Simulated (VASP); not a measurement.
Write the native input for VASP 6.6.1 that does the following.

```
Task                   : single point
Functional             : PBE
Potentials or basis    : VASP PAW PBE potentials, release 64 (Si, Ge_d, O_h)
Cutoff                 : 1340 eV
k mesh                 : 6 × 6 × 6
Occupations            : gaussian, width 0.02 eV
Spin                   : no spin polarisation
Dipole correction      : no
Further INCAR settings : ALGO = Normal; EDIFF = 1e-06; NBANDS = 30
```

The structure of SiGeO4 lies in POSCAR:

```
SiGeO4
1.0
    0.0000000000      3.7451359313      3.7451359313
    3.7451359313      0.0000000000      3.7451359313
    3.7451359313      3.7451359313      0.0000000000
Si Ge O
1 1 4
Direct
    0.7500000000      0.7500000000      0.7500000000
    0.5000000000      0.5000000000      0.5000000000
    0.1125838091      0.6291387303      0.6291387303
    0.6291387303      0.1125838091      0.6291387303
    0.6291387303      0.6291387303      0.1125838091
    0.6291387303      0.6291387303      0.6291387303
```

One way to write it, as run:

INCAR

```
  PREC = Accurate
  ENCUT = 1340
  EDIFF = 1E-6
  ISMEAR = 0
  SIGMA = 0.02
  LREAL = F
  LASPH = T
  NELM = 120
  ALGO = Normal
  ISIF = 2
  LWAVE = F
  LCHARG = T
  GGA = PE
  LELF = T
  LVHAR = T
  NBANDS = 30
  GGA_COMPAT = F
```

KPOINTS

```
Automatic mesh
0
Gamma
  6 6 6
```

Potentials or basis: VASP PAW PBE potentials, release 64 (Si, Ge_d, O_h).

Command:

```bash
$ cat potpaw_PBE.64/Si/POTCAR potpaw_PBE.64/Ge_d/POTCAR potpaw_PBE.64/O_h/POTCAR > POTCAR
$ mpirun -np 1 vasp_std > vasp.out
```

It gave:

```yaml
Pressure: 13.9 GPa
Largest_force: 0.138 eV/Å
Band_gap_on_the_k_mesh: 4.99 eV (least direct gap 5.00 eV)
```

Caveat: the cell stands under pressure.

Run time: 3.3 min on 1 thread of AMD EPYC 9R45 (Zen 5), with other jobs on the host, peak memory 0.65 GiB.
